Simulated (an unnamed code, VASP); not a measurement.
## BN: VASP beside the unnamed code

```
B N
1.0
     2.50399    0.00000    0.00000
    -1.25200    2.16852    0.00000
     0.00000    0.00000    6.66120
B N
2 2
Direct
  0.33333 0.66667 0.25000
  0.66667 0.33333 0.75000
  0.33333 0.66667 0.75000
  0.66667 0.33333 0.25000
```

Alike in both runs: task relaxation of cell and atoms; functional PBE; k mesh 12 × 12 × 4; occupations gaussian, width 0.02 eV; no spin polarisation.

|  | VASP | unnamed code |
| --- | --- | --- |
| version | VASP 6.6.1 | unnamed code |
| potentials or method | VASP PAW PBE potentials, release 64 (B, N), cutoff 600 eV | scalar-relativistic, plane waves, PAW |
| valence electrons in the cell | 16 | 16 |

The unnamed code gave:

```
gap on the k mesh at the Fermi level, each at its own relaxed structure (eV) : 4.38
relaxed volume (Å³/atom)                                                     : 11.50
relaxed length of the cell vector where the two differ most in proportion (Å)              : 8.420
```

Question: Estimate VASP's values.

Answer: gap on the k mesh at the Fermi level, each at its own relaxed structure (eV): 4.47; relaxed volume (Å³/atom): 10.44; relaxed length of the cell vector where the two differ most in proportion (Å): 7.638.

One of these differences is far larger than is usual between the two programs; its cause wasn't traced.

Noted on VASP's run: the volume moved by over 15 %.

Time and hardware:

|  | VASP | unnamed code |
| --- | --- | --- |
| wall time | not given | 32 s |
| run on | 1 core | 2 threads |
| processor | Intel Xeon 8259CL | Arm Neoverse N1 |
| launch command | `mpirun -np 1 vasp_std > vasp.out` | `dft run input.yaml --threads 2 --pin off --max-ram 4096MiB --backend cpu --events-out ev --progress --plain --runs-dir out` |

Each time is that of a single run on a shared host, so it is rough. The unnamed code's time covers its whole relaxation, of 12 steps. The unnamed code was a development build.
